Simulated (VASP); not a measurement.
A run of VASP 6.6.1:

INCAR

```
SYSTEM = MoS2
ALGO = Normal
EDIFF = 1E-6
ENCUT = 500
GGA = PS
GGA_COMPAT = .FALSE.
ISIF = 2
ISMEAR = -1
LASPH = .TRUE.
LCHARG = .TRUE.
LELF = .TRUE.
LREAL = .FALSE.
LVHAR = .TRUE.
LWAVE = .FALSE.
NBANDS = 35
NELM = 120
PREC = Accurate
SIGMA = 0.15
```

KPOINTS

```
k-points
0
G
  8 8 1
  0 0 0
```

Contents of POSCAR:

```
MoS2
1.0
    3.1305552995      0.0000000000      0.0000000000
   -1.5652781413      2.7111410019      0.0000000000
    0.0000000000      0.0000000000     21.3031668263
Mo S
2 4
Direct
    0.6666666667      0.3333333333      0.1488400000
    0.3333333333      0.6666666667      0.8511600000
    0.3333333333      0.6666666667      0.2203750000
    0.6666666667      0.3333333333      0.9227490000
    0.3333333333      0.6666666667      0.0772510000
    0.6666666667      0.3333333333      0.7796250000
```

Potentials or basis: VASP PAW PBE potentials, release 64 (Mo_sv, S).

Run with:

```sh
$ cat potpaw_PBE.64/Mo_sv/POTCAR potpaw_PBE.64/S/POTCAR > POTCAR
$ mpirun -np 1 vasp_std > vasp.out
```

Hardware: 1 thread of Intel Xeon 8481C, with other jobs on the host.

Problem. Estimate the wall time of this run.

Solution. Wall time 77 s on 1 thread of Intel Xeon 8481C, with other jobs on the host, peak memory 0.3 GiB. Counts: scf iterations 22, k points 10.
